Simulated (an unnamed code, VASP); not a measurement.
**Two plane-wave programs on ScTe2**

The input INCAR:

```
SYSTEM = ScTe2
  PREC = Accurate
  ENCUT = 520
  EDIFF = 1E-7
  ISMEAR = 0
  SIGMA = 0.05
  LREAL = .FALSE.
  LASPH = .TRUE.
  NELM = 80
  ALGO = Normal
  ISIF = 2
  LWAVE = .FALSE.
  LCHARG = .TRUE.
  GGA = PE
  LELF = .TRUE.
  LVHAR = .TRUE.
  NBANDS = 18
```

KPOINTS

```
regular mesh
0
G
  8 8 8
  0 0 0
```

POSCAR

```
ScTe2
1.0
   -0.0020892366      3.5896064792      3.5749776514
    3.5615485186      0.0650813495      3.5078070653
    3.5763053006      3.5371926751      0.0503245675
Sc Te
1 2
Direct
    0.0298707020      0.0249429357     -0.0513323891
    0.2586602018      0.2221289836      0.2761232851
    0.7114690962      0.7529280808      0.7752091039
```

Input for the unnamed code:

```yaml
crystal:
  lattice:
    - [-0.0020892366, 3.5896064792, 3.5749776514]
    - [3.5615485186, 0.0650813495, 3.5078070653]
    - [3.5763053006, 3.5371926751, 0.0503245675]
  atoms:
    - { symbol: Sc, position: [0.029870702, 0.0249429357, -0.0513323891] }
    - { symbol: Te, position: [0.2586602018, 0.2221289836, 0.2761232851] }
    - { symbol: Te, position: [0.7114690962, 0.7529280808, 0.7752091039] }
basis:
  ecutwfc: 420
  ecutrho_ratio: 4
kpoints:
  mp_grid: { grid: [8, 8, 8] }
hamiltonian:
  xc: pbe
scf:
  occupations: { method: gaussian, width: 0.05 }
output:
  forces: true
  stress: true
  eigenvalues: true
```

Change from the starting cell: all atoms moved at random (sigma 0.1 Å), cell strained at random (1 %).

Alike in both runs: task single point; functional PBE; k mesh 8 × 8 × 8; occupations gaussian, width 0.05 eV; no spin polarisation.

|  | VASP | unnamed code |
| --- | --- | --- |
| version | VASP 6.6.1 | unnamed code |
| potentials or method | VASP PAW PBE potentials, release 64 (Sc_sv, Te), cutoff 520 eV | scalar-relativistic, plane waves, PAW |
| valence electrons in the cell | 23 | 43 |

|  | VASP | unnamed code | unnamed code less VASP |
| --- | --- | --- | --- |
| gap on the k mesh at the Fermi level (eV) | none | none | - |
| pressure (GPa) | 3.0 | 2.9 | -0.08 |
| traceless stress, the component that is largest in VASP (GPa) | -2.77 | -2.75 | +0.025 |
| rms of the force components (eV/Å) | 0.690 | 0.684 | -0.0067 |

Atom by atom the forces differ by 0.007 eV/Å (rms over components). A gap of «none» marks a metal or a gap that the smearing closes. With one functional, cell and mesh, what is left measures potentials, basis and numerics. VASP's potentials hold 23 valence electrons a cell and the unnamed code's 43, so a difference there can come from the potentials and not from the codes.

Neither program's run includes spin-orbit coupling.

How long it took:

- unnamed code: 28 s of wall time on 2 threads of an Arm Neoverse V2, started by `dft run input.yaml --threads 2 --pin off --max-ram 2662MiB --backend cpu --events-out ev --progress --plain --runs-dir out`.

Each time is that of a single run on a host shared with other jobs, which can slow it. A time includes anything else that the run computed. The unnamed code was a development build. These times show the scale of the cost.
